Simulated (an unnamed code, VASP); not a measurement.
## Two plane-wave programs on Ru

File POSCAR:

```
Ru
1.0
    2.7061557017      0.0000000000      0.0000000000
   -1.3530778508      2.3435995843      0.0000000000
    0.0000000000      0.0000000000      4.2551733744
Ru
2
Direct
    0.3333333333      0.6666666667      0.2500000000
    0.6666666667      0.3333333333      0.7500000000
```

Contents of INCAR.step1:

```
  PREC = Accurate
  ENCUT = 550
  ISMEAR = -1
  SIGMA = 0.05
  LREAL = False
  LASPH = True
  NELM = 200
  ISPIN = 2
  MAGMOM = 1 1
  LMAXMIX = 4
  NBANDS = 25
  GGA = PE
  ALGO = Normal
  EDIFF = 1E-5
  LWAVE = True
  LCHARG = False
  GGA_COMPAT = False
```

INCAR.step2

```
  PREC = Accurate
  ENCUT = 550
  EDIFF = 1E-6
  ISMEAR = -1
  SIGMA = 0.05
  LREAL = False
  LASPH = True
  NELM = 200
  ALGO = Normal
  ISIF = 2
  LWAVE = False
  LCHARG = False
  ISPIN = 2
  MAGMOM = 1 1
  LORBIT = 11
  LMAXMIX = 4
  METAGGA = R2SCAN
  LMIXTAU = True
  NBANDS = 25
  ISTART = 1
  GGA_COMPAT = False
```

Contents of KPOINTS:

```
Automatic mesh
0
Gamma
  22 22 12
```

Input for the unnamed code:

```yaml
crystal:
  lattice:
    - [2.7061557017, 0.0, 0.0]
    - [-1.3530778508, 2.3435995843, 0.0]
    - [0.0, 0.0, 4.2551733744]
  atoms:
    - { symbol: Ru, position: [0.3333333333, 0.6666666667, 0.25], spin: 1.0 }
    - { symbol: Ru, position: [0.6666666667, 0.3333333333, 0.75], spin: 1.0 }
hamiltonian:
  xc: r2scan
  pseudopotentials:
    kind: paw
    paw:
      Ru: "pseudopotentials/Ru.paw"
basis:
  ecutwfc: 500
  fft_grid_basis: typed
kpoints:
  mp_grid: { grid: [22, 22, 12], shift: [0, 0, 0] }
magnetization:
  spin_polarized: true
scf:
  occupations: { method: fermi_dirac, width: 0.05 }
output:
  stress: true
```

Alike in both runs: task single point; functional r2SCAN; k mesh 22 × 22 × 12; occupations fermi-dirac, width 0.05 eV; collinear spin.

|  | VASP | unnamed code |
| --- | --- | --- |
| version | VASP 6.6.1 | unnamed code |
| potentials or method | VASP PAW PBE potentials, release 64 (Ru_pv) | plane waves (500 eV) with PAW, scalar-relativistic |
| plane-wave cutoff (eV) | 550 | 500 |
| valence electrons in the cell | 28 | 32 |

The unnamed code gave:

```
pressure (GPa)                                                : 0.0
traceless stress, the component that is largest in VASP (GPa) : 0.79
net moment per atom (μB)                                      : 0.00
```

**Question.** What did VASP give for the same quantities?

**Answer.** Pressure (GPa): 1.5; traceless stress, the component that is largest in VASP (GPa): 0.91; net moment per atom (μB): 0.00.

VASP's potentials were made for PBE, not for r2SCAN. VASP's potentials hold 28 valence electrons a cell and the unnamed code's 32, so a difference there can come from the potentials and not from the codes. The unnamed code's warnings: seeded moment not kept, stability check not made.
